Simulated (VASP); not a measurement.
# Rb2AlPtC6N6 (Fm-3m) in VASP: single point with PBE

Aim: the single point of Rb2AlPtC6N6 with PBE.

Everything below comes from runs of VASP 6.6.1. Logs are shortened: lines on timing, memory, paths and dates and some standing lists are left out, and cuts for length are marked.

## (1) The cell of the first run

The structure is cubic, space group Fm-3m (No. 225). Conventional cell: a = 10.105 Å, b = 10.105 Å, c = 10.105 Å, α = 90.00°, β = 90.00°, γ = 90.00°. Within 4.7 Å of Rb (site symmetry -43m) lie 12 N at 3.61 Å and 12 C at 3.63 Å and 4 Al at 4.38 Å and 4 Pt at 4.38 Å. Within 2.5 Å of Al (site symmetry m-3m) lie 6 C at 1.88 Å. Within 2.7 Å of Pt (site symmetry m-3m) lie 6 N at 2.01 Å. C (site symmetry 4mm) has 1 N at 1.17 Å within 1.6 Å. N (site symmetry 4mm) has 1 C at 1.17 Å within 1.6 Å.

## (2) Single point, PBE

File INCAR:

```
PREC = Accurate
ENCUT = 600
EDIFF = 1E-6
ISMEAR = 0
SIGMA = 0.1
LREAL = False
LASPH = True
NELM = 120
ALGO = Normal
ISIF = 2
LWAVE = False
LCHARG = True
GGA = PE
LELF = True
LVHAR = True
NBANDS = 56
GGA_COMPAT = False
```

File KPOINTS:

```
Automatic mesh
0
Gamma
  4 4 4
```

File POSCAR:

```
Rb2AlPtC6N6
1.0
    0.0000000000      5.0525000000      5.0525000000
    5.0525000000      0.0000000000      5.0525000000
    5.0525000000      5.0525000000      0.0000000000
Rb Al Pt C N
2 1 1 6 6
Direct
    0.2500000000      0.2500000000      0.2500000000
    0.7500000000      0.7500000000      0.7500000000
    0.0000000000      0.0000000000      0.0000000000
    0.5000000000      0.5000000000      0.5000000000
    0.8144482900      0.1855517100      0.1855517100
    0.1855517100      0.8144482900      0.1855517100
    0.1855517100      0.1855517100      0.8144482900
    0.1855517100      0.8144482900      0.8144482900
    0.8144482900      0.1855517100      0.8144482900
    0.8144482900      0.8144482900      0.1855517100
    0.6986640300      0.3013359700      0.3013359700
    0.3013359700      0.6986640300      0.3013359700
    0.3013359700      0.3013359700      0.6986640300
    0.3013359700      0.6986640300      0.6986640300
    0.6986640300      0.3013359700      0.6986640300
    0.6986640300      0.6986640300      0.3013359700
```

Potentials or basis: VASP PAW PBE potentials, release 64 (Rb_sv, Al, Pt, C, N).

The run is started by

```console
$ cat potpaw_PBE.64/Rb_sv/POTCAR potpaw_PBE.64/Al/POTCAR potpaw_PBE.64/Pt/POTCAR potpaw_PBE.64/C/POTCAR potpaw_PBE.64/N/POTCAR > POTCAR
$ mpirun -np 1 vasp_std > vasp.out
```

OUTCAR:

```text
PREC = Accurate
   ENCUT = 600
   EDIFF = 1E-6
   ISMEAR = 0
   LREAL = False
   LASPH = True
   NELM = 120
   ISIF = 2
   GGA = PE

 ion  position               nearest neighbor table
   1  0.250  0.250  0.250-  11 3.61  12 3.61  13 3.61  13 3.61  14 3.61  15 3.61  12 3.61  14 3.61
                            16 3.61  11 3.61  15 3.61  16 3.61   5 3.63   9 3.63  10 3.63   6 3.63
   2  0.750  0.750  0.750-  12 3.61  13 3.61  14 3.61  11 3.61  13 3.61  15 3.61  11 3.61  12 3.61
                            16 3.61  14 3.61  15 3.61  16 3.61   8 3.63   9 3.63  10 3.63   5 3.63
   3  0.000  0.000  0.000-   5 1.88   6 1.88   7 1.88   8 1.88   9 1.88  10 1.88   2 4.38   2 4.38
                             1 4.38   2 4.38   2 4.38   1 4.38   1 4.38   1 4.38
   4  0.500  0.500  0.500-  11 2.01  12 2.01  13 2.01  14 2.01  15 2.01  16 2.01   1 4.38   1 4.38
                             1 4.38   2 4.38   1 4.38   2 4.38   2 4.38   2 4.38
   5  0.814  0.186  0.186-  11 1.17   3 1.88   1 3.63   2 3.63   2 3.63   1 3.63
   6  0.186  0.814  0.186-  12 1.17   3 1.88   1 3.63   2 3.63   2 3.63   1 3.63
   7  0.186  0.186  0.814-  13 1.17   3 1.88   1 3.63   2 3.63   2 3.63   1 3.63
   8  0.186  0.814  0.814-  14 1.17   3 1.88   2 3.63   2 3.63   1 3.63   1 3.63
   9  0.814  0.186  0.814-  15 1.17   3 1.88   2 3.63   2 3.63   1 3.63   1 3.63
  10  0.814  0.814  0.186-  16 1.17   3 1.88   2 3.63   2 3.63   1 3.63   1 3.63
  11  0.699  0.301  0.301-   5 1.17   4 2.01   1 3.61   1 3.61   2 3.61   2 3.61
  12  0.301  0.699  0.301-   6 1.17   4 2.01   1 3.61   1 3.61   2 3.61   2 3.61
  13  0.301  0.301  0.699-   7 1.17   4 2.01   1 3.61   1 3.61   2 3.61   2 3.61
  14  0.301  0.699  0.699-   8 1.17   4 2.01   2 3.61   1 3.61   1 3.61   2 3.61
  15  0.699  0.301  0.699-   9 1.17   4 2.01   2 3.61   1 3.61   1 3.61   2 3.61
  16  0.699  0.699  0.301-  10 1.17   4 2.01   2 3.61   1 3.61   1 3.61   2 3.61

  LATTYP: Found a face centered cubic cell.
 ALAT       =    10.1050000000

  Lattice vectors:

 A1 = (   0.0000000000,   5.0525000000,   5.0525000000)
 A2 = (   5.0525000000,   0.0000000000,   5.0525000000)
 A3 = (   5.0525000000,   5.0525000000,   0.0000000000)

Analysis of symmetry for initial positions (statically):
=====================================================================
 Subroutine PRICEL returns:
 Original cell was already a primitive cell.

 Routine SETGRP: Setting up the symmetry group for a
 face centered cubic supercell.

 Subroutine GETGRP returns: Found 48 space group operations
 (whereof 48 operations were pure point group operations)
 out of a pool of 48 trial point group operations.

The static configuration has the point symmetry O_h .

Analysis of symmetry for dynamics (positions and initial velocities):
=====================================================================
 Subroutine PRICEL returns:
 Original cell was already a primitive cell.

 Routine SETGRP: Setting up the symmetry group for a
 face centered cubic supercell.

 Subroutine GETGRP returns: Found 48 space group operations
 (whereof 48 operations were pure point group operations)
 out of a pool of 48 trial point group operations.

The dynamic configuration has the point symmetry O_h .

 Subroutine INISYM returns: Found 48 space group operations
 (whereof 48 operations are pure point group operations),
 and found     1 'primitive' translations

----------------------------------------------------------------------------------------

                                     Primitive cell

  volume of cell :     257.9580

  direct lattice vectors                    reciprocal lattice vectors
     0.000000000  5.052500000  5.052500000    -0.098960910  0.098960910  0.098960910
     5.052500000  0.000000000  5.052500000     0.098960910 -0.098960910  0.098960910
     5.052500000  5.052500000  0.000000000     0.098960910  0.098960910 -0.098960910

  length of vectors
     7.145314024  7.145314024  7.145314024     0.171405325  0.171405325  0.171405325

  position of ions in fractional coordinates (direct lattice)
     0.250000000  0.250000000  0.250000000
     0.750000000  0.750000000  0.750000000
     0.000000000  0.000000000  0.000000000
     0.500000000  0.500000000  0.500000000
     0.814448290  0.185551710  0.185551710
     0.185551710  0.814448290  0.185551710
[... 8 lines left out ...]
     0.698664030  0.301335970  0.698664030
     0.698664030  0.698664030  0.301335970

  ion indices of the primitive-cell ions
   primitive index   ion index
                 1           1
                 2           2
                 3           3
                 4           4
                 5           5
                 6           6
[... 8 lines left out ...]
                15          15
                16          16

----------------------------------------------------------------------------------------

 KPOINTS: Automatic mesh

Automatic generation of k-mesh.
 Grid dimensions read from file:
 generate k-points for:    4    4    4

 Generating k-lattice:

  Cartesian coordinates                     Fractional coordinates (reciprocal lattice)
    -0.024740228  0.024740228  0.024740228     0.250000000  0.000000000  0.000000000
     0.024740228 -0.024740228  0.024740228     0.000000000  0.250000000  0.000000000
     0.024740228  0.024740228 -0.024740228     0.000000000  0.000000000  0.250000000

  Length of vectors
     0.042851331  0.042851331  0.042851331

  Shift w.r.t. Gamma in fractional coordinates (k-lattice)
     0.000000000  0.000000000  0.000000000

 Subroutine IBZKPT returns following result:
 ===========================================

 Found      8 irreducible k-points:

 Following reciprocal coordinates:
            Coordinates               Weight
  0.000000  0.000000  0.000000      1.000000
  0.250000  0.000000  0.000000      8.000000
  0.500000  0.000000  0.000000      4.000000
  0.250000  0.250000  0.000000      6.000000
  0.500000  0.250000  0.000000     24.000000
 -0.250000  0.250000  0.000000     12.000000
  0.500000  0.500000  0.000000      3.000000
 -0.250000  0.500000  0.250000      6.000000
   k-points           NKPTS =      8   k-points in BZ     NKDIM =      8   number of bands    NBANDS=     56
   number of dos      NEDOS =    301   number of ions     NIONS =     16
   total plane-waves  NPLWV = 216000
   dimension x,y,z NGX =    60 NGY =   60 NGZ =   60
   dimension x,y,z NGXF=   120 NGYF=  120 NGZF=  120
   ions per type =               2   1   1   6   6
   NGX,Y,Z   is equivalent  to a cutoff of  13.96, 13.96, 13.96 a.u.
   NGXF,Y,Z  is equivalent  to a cutoff of  27.92, 27.92, 27.92 a.u.
 SYSTEM =  unknown system
   PREC   = accura    normal or accurate (medium, high low for compatibility)
   ISTART =      0    job   : 0-new  1-cont  2-samecut
   ICHARG =      2    charge: 1-file 2-atom 10-const
   ISPIN  =      1    spin polarized calculation?
   LNONCOLLINEAR =      F non collinear calculations
   LSORBIT =      F    spin-orbit coupling
   LASPH  =      T    aspherical Exc in radial PAW
   ENCUT  =  600.0 eV  44.10 Ry    6.64 a.u.  14.27 14.27 14.27*2*pi/ulx,y,z
   NELM   =    120;   NELMIN=  2; NELMDL= -5     # of ELM steps
   EDIFF  = 0.1E-05   stopping-criterion for ELM
   LREAL  =      F    real-space projection
   EDIFFG = 0.1E-04   stopping-criterion for IOM
   NSW    =      0    number of steps for IOM
   IBRION =     -1    ionic relax: 0-MD 1-quasi-New 2-CG
   NFREE  =      0    steps in history (QN), initial steepest desc. (CG)
   ISIF   =      2    stress and relaxation
   ISYM   =      2    0-nonsym 1-usesym 2-fastsym
   POTIM  = 0.5000    time-step for ionic-motion
   TEBEG  =    0.0;   TEEND  =   0.0 temperature during run
   PSTRESS=    0.0 pullay stress
   NELECT =      85.0000    total number of electrons
   NUPDOWN=      -1.0000    fix difference up-down
   EMIN   =  10.00;   EMAX   =-10.00  energy-range for DOS
   EFERMI =   0.00;   METHOD = LEGACY
   ISMEAR =     0;   SIGMA  =   0.10  broadening in eV -4-tet -1-fermi 0-gaus
   EFERMI_NEDOS =   21; number of points for ismear=-14 and -15
   IALGO  =     38    algorithm
   IMIX   =      4    mixing-type and parameters
     AMIX     =   0.40;   BMIX     =  1.00
     AMIX_MAG =   1.60;   BMIX_MAG =  1.00
  volume/ion in A,a.u.               =      16.12       108.80
  Fermi-wavevector in a.u.,A,eV,Ry     =   1.130745  2.136799 17.396206  1.278585
  Thomas-Fermi vector in A             =   2.267443
   LORBIT       =      0    0 simple, 1 ext, 2 COOP (PROOUT), +10 PAW based schemes
   GGA     = PE    functional components
   LHFCALC =     F    Hartree Fock is set to
   AEXX    =    0.0000 exact exchange contribution
   IVDW    =     0    specifies the selected vdW correction
   LEPSILON=     F    determine dielectric tensor
   LRPA    =     F    only Hartree local field effects (RPA)
 non-spin polarized calculation
 Gauss-broadening in eV      SIGMA  =   0.10
  energy-cutoff  :      600.00
  volume of cell :      257.96
 maximum number of plane-waves:      8652
 NGX is ok and might be reduce to    60

 number of electron      84.9999997 magnetization

 Free energy of the ion-electron system (eV)
  ---------------------------------------------------
  ext. energy  EPLUGINS =         0.00000000
  ---------------------------------------------------
  free energy    TOTEN  =      -109.20485239 eV

  energy without entropy =     -109.06319327  energy(sigma->0) =     -109.13402283

 E-fermi :   4.4274     XC(G=0):  -8.6476

 val. band max:        4.4217871047   @ k =   0.5000   0.2500   0.0000
 cond. band min:       4.4289975823   @ k =  -0.2500   0.2500   0.0000
 fundamental gap:      0.0072104775
 Fermi energy:         4.4273540528

 k-point     1 :       0.0000    0.0000    0.0000
  band No.  band energies     occupation
      1     -24.9445      2.00000
      2     -24.9400      2.00000
      3     -16.4402      2.00000
      4     -16.0394      2.00000
      5     -16.0394      2.00000
      6     -16.0394      2.00000
[... 46 lines left out ...]
     53       6.7648      0.00000
     54       7.1556      0.00000
[... 397 lines left out ...]
     53       7.2058      0.00000
     54       7.2058      0.00000
 [bands above 54 left out]

------------------------ aborting loop because EDIFF is reached ----------------------------------------

  FORCE on cell =-STRESS in cart. coord.  units (eV):
  Direction    XX          YY          ZZ          XY          YZ          ZX
  --------------------------------------------------------------------------------------
  -------------------------------------------------------------------------------------
  Total       24.3768875     24.3768875     24.3768875      0.0000000     -0.0000000     -0.0000000
  in kB      151.4048799    151.4048799    151.4048799      0.0000000     -0.0000000     -0.0000000
  external PRESSURE =     151.4048799 kB  Pullay stress =       0.0000000 kB

 VOLUME and BASIS-vectors are now :
 -----------------------------------------------------------------------------
  energy-cutoff  :      600.00
  volume of cell :      257.96
      direct lattice vectors                 reciprocal lattice vectors
     0.000000000  5.052500000  5.052500000    -0.098960910  0.098960910  0.098960910
     5.052500000  0.000000000  5.052500000     0.098960910 -0.098960910  0.098960910
     5.052500000  5.052500000  0.000000000     0.098960910  0.098960910 -0.098960910

 POSITION                                       TOTAL-FORCE (eV/Angst)
 -----------------------------------------------------------------------------------
      2.52625      2.52625      2.52625        -0.000000     -0.000000     -0.000000
      7.57875      7.57875      7.57875         0.000000      0.000000      0.000000
      0.00000      0.00000      0.00000         0.000000     -0.000000      0.000000
      5.05250      5.05250      5.05250         0.000000      0.000000      0.000000
      1.87500      5.05250      5.05250         0.168830      0.000000      0.000000
      5.05250      1.87500      5.05250         0.000000      0.168830      0.000000
[... 8 lines left out ...]
      5.05250      7.06000      5.05250         0.000000     -0.862777      0.000000
      5.05250      5.05250      7.06000         0.000000      0.000000     -0.862777
 -----------------------------------------------------------------------------------
    total drift:                                0.000000      0.000000      0.000000

  FREE ENERGIE OF THE ION-ELECTRON SYSTEM (eV)
  ---------------------------------------------------
  free  energy   TOTEN  =      -109.2048523851 eV

  energy  without entropy=     -109.0631932662  energy(sigma->0) =     -109.13402283
```

Run time: 6.2 min. Hardware: 1 thread of Intel Xeon 8481C, shared host; peak memory 0.6 GiB.

What came out:

- Free energy: -109.2049 eV
- Pressure: 15.1 GPa
- Largest force: 0.863 eV/Å
- Band gap on the k mesh: zero (an odd number of electrons rules out a gap without spin polarisation)

Forces in eV/Å, atoms in the order of the input:
```
Rb   0.000  0.000  0.000
Rb   0.000  0.000  0.000
Al   0.000  0.000  0.000
Pt   0.000  0.000  0.000
C    0.169  0.000  0.000
C    0.000  0.169  0.000
C    0.000  0.000  0.169
C   -0.169  0.000  0.000
C    0.000 -0.169  0.000
C    0.000  0.000 -0.169
N    0.863  0.000  0.000
N    0.000  0.863  0.000
N    0.000  0.000  0.863
N   -0.863  0.000  0.000
N    0.000 -0.863  0.000
N    0.000  0.000 -0.863
```

Levels at points of the mesh, in eV from the Fermi level:
| k point | band 40 | band 41 | band 42 | band 43 | band 44 | band 45 |
| --- | --- | --- | --- | --- | --- | --- |
| (0.00, 0.00, 0.00) | -5.19 | -5.19 | 0.12 | 0.12 | 0.33 | 0.33 |
| (0.50, 0.00, 0.00) | -4.52 | -4.42 | -0.35 | -0.12 | -0.12 | 0.01 |
| (0.50, 0.50, 0.00) | -4.29 | -4.29 | -0.03 | 0.17 | 0.42 | 0.48 |

Caveat: the cell stands under pressure; spin-orbit coupling is left out, which moves the levels of the heavy elements; an odd number of electrons without spin polarisation forces a metal; a magnetic or distorted state may lie lower.
